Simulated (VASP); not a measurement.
A run of VASP 6.6.1 is set up as follows.

POSCAR

```
TaS2
1.0
    3.3283270082      0.0000000000      0.0000000000
   -1.6641635041      2.8824157412      0.0000000000
    0.0000000000      0.0000000000      5.7868361106
Ta S
1 2
Direct
    0.0000000000      0.0000000000      0.0000000000
    0.3333333333      0.6666666667      0.2669984519
    0.6666666667      0.3333333333      0.7330015481
```

Contents of INCAR.step1:

```
SYSTEM = TaS2
  PREC = Accurate
  ENCUT = 400
  EDIFF = 1E-6
  ISMEAR = 0
  SIGMA = 0.1
  LREAL = .FALSE.
  LASPH = .TRUE.
  NELM = 120
  ALGO = Normal
  ISIF = 2
  LWAVE = .FALSE.
  LCHARG = .TRUE.
  LMAXMIX = 4
  GGA = PE
  IVDW = 12
  NBANDS = 18
  GGA_COMPAT = .FALSE.
  NEDOS = 2001
  LORBIT = 11
```

Contents of KPOINTS.step1:

```
regular mesh
0
G
  15 15 8
  0 0 0
```

The input INCAR.step2:

```
SYSTEM = TaS2
  PREC = Accurate
  ENCUT = 400
  EDIFF = 1E-6
  ISMEAR = -5
  SIGMA = 0.1
  LREAL = .FALSE.
  LASPH = .TRUE.
  NELM = 120
  ALGO = Normal
  ISIF = 2
  LWAVE = .FALSE.
  LCHARG = .FALSE.
  LMAXMIX = 4
  GGA = PE
  IVDW = 12
  LORBIT = 11
  NBANDS = 18
  NEDOS = 2001
  ICHARG = 11
  GGA_COMPAT = .FALSE.
```

KPOINTS.step2

```
regular mesh
0
G
  23 23 12
  0 0 0
```

Potentials or basis: VASP PAW PBE potentials, release 64 (Ta_pv, S).

Run with:

```bash
$ cat potpaw_PBE.64/Ta_pv/POTCAR potpaw_PBE.64/S/POTCAR > POTCAR
$ cp INCAR.step1 INCAR
$ cp KPOINTS.step1 KPOINTS
$ mpirun -np 1 vasp_std > vasp.out
$ cp INCAR.step2 INCAR
$ cp KPOINTS.step2 KPOINTS
$ mpirun -np 1 vasp_std > vasp.out
```

Estimate the dispersion energy per atom.

-0.426 eV.

Caveat: an odd number of electrons without spin polarisation forces a metal; a magnetic or distorted state may lie lower.

Timing: the VASP run behind this (3 atoms in its input) took 7.1 min of wall time on one MPI rank of Intel Xeon 8259CL. The host was shared with other jobs, which can slow a run.
